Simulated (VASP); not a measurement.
# CoSi (Fd-3m) in VASP: single point with r2SCAN

Aim: the single point of CoSi with r2SCAN.

Everything below comes from runs of VASP 6.6.1. Logs are shortened: lines on timing, memory, paths and dates and some standing lists are left out, and cuts for length are marked.

## 1. The cell of the first run

Symmetry: Fd-3m, No. 227, cubic system. The conventional cell has a = 5.614 Å, b = 5.614 Å, c = 5.614 Å, α = 90.00°, β = 90.00°, γ = 90.00°. Co (site symmetry -43m) has 4 Co at 2.43 Å and 10 Si at 2.43 to 2.81 Å within 3.2 Å. Within 3.2 Å of Si (site symmetry -43m) lie 10 Co at 2.43 to 2.81 Å and 4 Si at 2.43 Å.

## 2. Single point, r2SCAN, collinear spin, ferromagnetic start

File POSCAR:

```
CoSi
1.0
    0.0000000000      2.8070826640      2.8070826640
    2.8070826640      0.0000000000      2.8070826640
    2.8070826640      2.8070826640      0.0000000000
Co Si
2 2
Direct
    0.5000000000      0.5000000000      0.5000000000
    0.7500000000      0.7500000000      0.7500000000
    0.0000000000      0.0000000000      0.0000000000
    0.2500000000      0.2500000000      0.2500000000
```

File INCAR.step1:

```
SYSTEM = CoSi
PREC = Accurate
ENCUT = 520
ISMEAR = 0
SIGMA = 0.1
LREAL = .FALSE.
LASPH = .TRUE.
NELM = 150
ISPIN = 2
MAGMOM = 0.93 0.93 0 0
LMAXMIX = 4
NBANDS = 25
GGA = PE
ALGO = Normal
EDIFF = 1E-4
LWAVE = .TRUE.
LCHARG = .FALSE.
```

File INCAR.step2:

```
SYSTEM = CoSi
PREC = Accurate
ENCUT = 520
EDIFF = 1E-6
ISMEAR = 0
SIGMA = 0.1
LREAL = .FALSE.
LASPH = .TRUE.
NELM = 150
ALGO = Normal
ISIF = 2
LWAVE = .FALSE.
LCHARG = .TRUE.
ISPIN = 2
MAGMOM = 0.93 0.93 0 0
LORBIT = 11
LMAXMIX = 4
METAGGA = R2SCAN
LMIXTAU = .TRUE.
LELF = .TRUE.
LVHAR = .TRUE.
NBANDS = 25
ISTART = 1
```

File KPOINTS:

```
regular mesh
0
G
  14 14 14
  0 0 0
```

Potentials or basis: VASP PAW PBE potentials, release 64 (Co, Si).

Command:

```bash
cat potpaw_PBE.64/Co/POTCAR potpaw_PBE.64/Si/POTCAR > POTCAR
cp INCAR.step1 INCAR
mpirun -np 1 vasp_std > vasp.out
cp INCAR.step2 INCAR
mpirun -np 1 vasp_std > vasp.out
```

OUTCAR:

```text
SYSTEM = CoSi
   PREC = Accurate
   ENCUT = 520
   EDIFF = 1E-6
   ISMEAR = 0
   LREAL = .FALSE.
   LASPH = .TRUE.
   NELM = 150
   ISIF = 2
   ISPIN = 2
   LORBIT = 11
   METAGGA = R2SCAN
   ISTART = 1

 ion  position               nearest neighbor table
   1  0.500  0.500  0.500-   2 2.43   4 2.43   4 2.43   4 2.43   4 2.43   2 2.43   2 2.43   2 2.43
                             3 2.81   3 2.81   3 2.81   3 2.81   3 2.81   3 2.81
   2  0.750  0.750  0.750-   1 2.43   3 2.43   1 2.43   1 2.43   1 2.43   3 2.43   3 2.43   3 2.43
                             4 2.81   4 2.81   4 2.81   4 2.81   4 2.81   4 2.81
   3  0.000  0.000  0.000-   2 2.43   4 2.43   2 2.43   2 2.43   2 2.43   4 2.43   4 2.43   4 2.43
                             1 2.81   1 2.81   1 2.81   1 2.81   1 2.81   1 2.81
   4  0.250  0.250  0.250-   1 2.43   3 2.43   3 2.43   3 2.43   3 2.43   1 2.43   1 2.43   1 2.43
                             2 2.81   2 2.81   2 2.81   2 2.81   2 2.81   2 2.81

  LATTYP: Found a face centered cubic cell.
 ALAT       =     5.6141653280

  Lattice vectors:

 A1 = (   0.0000000000,   2.8070826640,   2.8070826640)
 A2 = (   2.8070826640,   0.0000000000,   2.8070826640)
 A3 = (   2.8070826640,   2.8070826640,   0.0000000000)

Analysis of symmetry for initial positions (statically):
=====================================================================
 Subroutine PRICEL returns:
 Original cell was already a primitive cell.

 Routine SETGRP: Setting up the symmetry group for a
 face centered cubic supercell.

 Subroutine GETGRP returns: Found 48 space group operations
 (whereof 24 operations were pure point group operations)
 out of a pool of 48 trial point group operations.

The static configuration has the point symmetry T_d .
 The point group associated with its full space group is O_h .

Analysis of symmetry for dynamics (positions and initial velocities):
=====================================================================
 Subroutine PRICEL returns:
 Original cell was already a primitive cell.

 Routine SETGRP: Setting up the symmetry group for a
 face centered cubic supercell.

 Subroutine GETGRP returns: Found 48 space group operations
 (whereof 24 operations were pure point group operations)
 out of a pool of 48 trial point group operations.

The dynamic configuration has the point symmetry T_d .
 The point group associated with its full space group is O_h .

Analysis of structural, dynamic, and magnetic symmetry:
=====================================================================
 Subroutine PRICEL returns:
 Original cell was already a primitive cell.

 Routine SETGRP: Setting up the symmetry group for a
 face centered cubic supercell.

 Subroutine GETGRP returns: Found 48 space group operations
 (whereof 24 operations were pure point group operations)
 out of a pool of 48 trial point group operations.

The overall configuration has the point symmetry T_d .
 The point group associated with its full space group is O_h .

 Subroutine INISYM returns: Found 48 space group operations
 (whereof 24 operations are pure point group operations),
 and found     1 'primitive' translations

----------------------------------------------------------------------------------------

                                     Primitive cell

  volume of cell :      44.2380

  direct lattice vectors                    reciprocal lattice vectors
     0.000000000  2.807082664  2.807082664    -0.178120868  0.178120868  0.178120868
     2.807082664  0.000000000  2.807082664     0.178120868 -0.178120868  0.178120868
     2.807082664  2.807082664  0.000000000     0.178120868  0.178120868 -0.178120868

  length of vectors
     3.969814374  3.969814374  3.969814374     0.308514393  0.308514393  0.308514393

  position of ions in fractional coordinates (direct lattice)
     0.500000000  0.500000000  0.500000000
     0.750000000  0.750000000  0.750000000
     0.000000000  0.000000000  0.000000000
     0.250000000  0.250000000  0.250000000

  ion indices of the primitive-cell ions
   primitive index   ion index
                 1           1
                 2           2
                 3           3
                 4           4

[... 30 lines left out ...]
  0.142857  0.000000  0.000000      8.000000
  0.214286  0.000000  0.000000      8.000000
  0.285714  0.000000  0.000000      8.000000
  0.357143  0.000000  0.000000      8.000000
[... 16 lines left out ...]
  0.214286  0.142857  0.000000     24.000000
  0.285714  0.142857  0.000000     24.000000
 [... further k-points ...]
   k-points           NKPTS =    104   k-points in BZ     NKDIM =    104   number of bands    NBANDS=     25
   number of dos      NEDOS =    301   number of ions     NIONS =      4
   total plane-waves  NPLWV =  27000
   dimension x,y,z NGX =    30 NGY =   30 NGZ =   30
   dimension x,y,z NGXF=    60 NGYF=   60 NGZF=   60
   ions per type =               2   2
   NGX,Y,Z   is equivalent  to a cutoff of  12.56, 12.56, 12.56 a.u.
   NGXF,Y,Z  is equivalent  to a cutoff of  25.13, 25.13, 25.13 a.u.
 SYSTEM =  CoSi
   PREC   = accura    normal or accurate (medium, high low for compatibility)
   ISTART =      1    job   : 0-new  1-cont  2-samecut
   ICHARG =      0    charge: 1-file 2-atom 10-const
   ISPIN  =      2    spin polarized calculation?
   LNONCOLLINEAR =      F non collinear calculations
   LSORBIT =      F    spin-orbit coupling
   LASPH  =      T    aspherical Exc in radial PAW
   ENCUT  =  520.0 eV  38.22 Ry    6.18 a.u.   7.38  7.38  7.38*2*pi/ulx,y,z
   NELM   =    150;   NELMIN=  2; NELMDL=  0     # of ELM steps
   EDIFF  = 0.1E-05   stopping-criterion for ELM
   LREAL  =      F    real-space projection
   EDIFFG = 0.1E-04   stopping-criterion for IOM
   NSW    =      0    number of steps for IOM
   IBRION =     -1    ionic relax: 0-MD 1-quasi-New 2-CG
   NFREE  =      0    steps in history (QN), initial steepest desc. (CG)
   ISIF   =      2    stress and relaxation
   ISYM   =      2    0-nonsym 1-usesym 2-fastsym
   POTIM  = 0.5000    time-step for ionic-motion
   TEBEG  =    0.0;   TEEND  =   0.0 temperature during run
   PSTRESS=    0.0 pullay stress
   NELECT =      26.0000    total number of electrons
   NUPDOWN=      -1.0000    fix difference up-down
   EMIN   =  10.00;   EMAX   =-10.00  energy-range for DOS
   EFERMI =   0.00;   METHOD = LEGACY
   ISMEAR =     0;   SIGMA  =   0.10  broadening in eV -4-tet -1-fermi 0-gaus
   EFERMI_NEDOS =   21; number of points for ismear=-14 and -15
   IALGO  =     38    algorithm
   IMIX   =      4    mixing-type and parameters
     AMIX     =   0.40;   BMIX     =  1.00
     AMIX_MAG =   1.60;   BMIX_MAG =  1.00
  volume/ion in A,a.u.               =      11.06        74.63
  Fermi-wavevector in a.u.,A,eV,Ry     =   1.371305  2.591391 25.585451  1.880478
  Thomas-Fermi vector in A             =   2.497014
   LORBIT       =     11    0 simple, 1 ext, 2 COOP (PROOUT), +10 PAW based schemes
   METAGGA = R2SCAN    functional components
   LHFCALC =     F    Hartree Fock is set to
   AEXX    =    0.0000 exact exchange contribution
   IVDW    =     0    specifies the selected vdW correction
   LEPSILON=     F    determine dielectric tensor
   LRPA    =     F    only Hartree local field effects (RPA)
 spin polarized calculation
 Gauss-broadening in eV      SIGMA  =   0.10
  energy-cutoff  :      520.00
  volume of cell :       44.24
 maximum number of plane-waves:      1243
 NGX is ok and might be reduce to    30

 number of electron      26.0000012 magnetization       0.0022672

 Free energy of the ion-electron system (eV)
  ---------------------------------------------------
  ext. energy  EPLUGINS =         0.00000000
  ---------------------------------------------------
  free energy    TOTEN  =       -43.06031922 eV

  energy without entropy =      -43.04669515  energy(sigma->0) =      -43.05350718

 E-fermi :  12.1743     XC(G=0): -13.8147

 val. band max:       12.1679762741   @ k =   0.3571   0.2143   0.0000
 cond. band min:      12.1803116062   @ k =   0.3571   0.2857   0.0714
 fundamental gap:      0.0123353321
 Fermi energy:        12.1742603285

 spin component 1

 k-point     1 :       0.0000    0.0000    0.0000
  band No.  band energies     occupation
      1      -2.7473      1.00000
      2       7.8740      1.00000
      3       7.8740      1.00000
      4       7.8740      1.00000
      5       8.6003      1.00000
      6       8.6003      1.00000
[... 661 lines left out ...]
     24      25.0591      0.00000
     25      26.4978      0.00000

 [... further k-points ...]

 spin component 2

 k-point     1 :       0.0000    0.0000    0.0000
  band No.  band energies     occupation
      1      -2.7476      1.00000
      2       7.8746      1.00000
      3       7.8746      1.00000
      4       7.8747      1.00000
      5       8.6009      1.00000
      6       8.6009      1.00000
[... 661 lines left out ...]
     24      25.0592      0.00000
     25      26.4978      0.00000

 [... further k-points ...]

------------------------ aborting loop because EDIFF is reached ----------------------------------------

  FORCE on cell =-STRESS in cart. coord.  units (eV):
  Direction    XX          YY          ZZ          XY          YZ          ZX
  --------------------------------------------------------------------------------------
  -------------------------------------------------------------------------------------
  Total       -0.8611125     -0.8611125     -0.8611125      0.0000000      0.0000000      0.0000000
  in kB      -31.1870920    -31.1870920    -31.1870920      0.0000000      0.0000000      0.0000000
  external PRESSURE =     -31.1870920 kB  Pullay stress =       0.0000000 kB

 VOLUME and BASIS-vectors are now :
 -----------------------------------------------------------------------------
  energy-cutoff  :      520.00
  volume of cell :       44.24
      direct lattice vectors                 reciprocal lattice vectors
     0.000000000  2.807082664  2.807082664    -0.178120868  0.178120868  0.178120868
     2.807082664  0.000000000  2.807082664     0.178120868 -0.178120868  0.178120868
     2.807082664  2.807082664  0.000000000     0.178120868  0.178120868 -0.178120868

 POSITION                                       TOTAL-FORCE (eV/Angst)
 -----------------------------------------------------------------------------------
      2.80708      2.80708      2.80708        -0.000000     -0.000000     -0.000000
      4.21062      4.21062      4.21062         0.000000      0.000000      0.000000
      0.00000      0.00000      0.00000         0.000000     -0.000000      0.000000
      1.40354      1.40354      1.40354        -0.000000      0.000000     -0.000000
 -----------------------------------------------------------------------------------
    total drift:                                0.000000     -0.000000      0.000000

  FREE ENERGIE OF THE ION-ELECTRON SYSTEM (eV)
  ---------------------------------------------------
  free  energy   TOTEN  =       -43.0603192182 eV

  energy  without entropy=      -43.0466951457  energy(sigma->0) =      -43.05350718

 total charge

# of ion       s       p       d       tot
------------------------------------------
    1        0.449   0.545   7.532   8.526
    2        0.449   0.545   7.532   8.526
    3        0.720   0.868   0.000   1.588
    4        0.720   0.868   0.000   1.588
--------------------------------------------------
tot          2.339   2.825  15.064  20.228

 magnetization (x)

# of ion       s       p       d       tot
------------------------------------------
    1       -0.000   0.000   0.001   0.001
    2       -0.000   0.000   0.001   0.001
    3       -0.000  -0.000   0.000  -0.000
    4       -0.000  -0.000   0.000  -0.000
--------------------------------------------------
tot         -0.000  -0.000   0.002   0.002
```

Run time: 23 min. Hardware: 1 thread of Oxide Virtual Turin-like, shared host; peak memory 0.29 GiB.

Results:

```
Free energy                                           : -43.0603 eV
Pressure                                              : -3.1 GPa
Band gap on the k mesh                                : zero (filled and empty bands overlap)
Net moment                                            : 0.00 μB per cell
Valence electrons inside the program's atomic spheres : Co 8.53; Si 1.59
```

Caveat: the cell stands under tension; the moments typed at the start vanished in this run; the PAW data sets were made with another functional, which shifts forces and pressure a little.
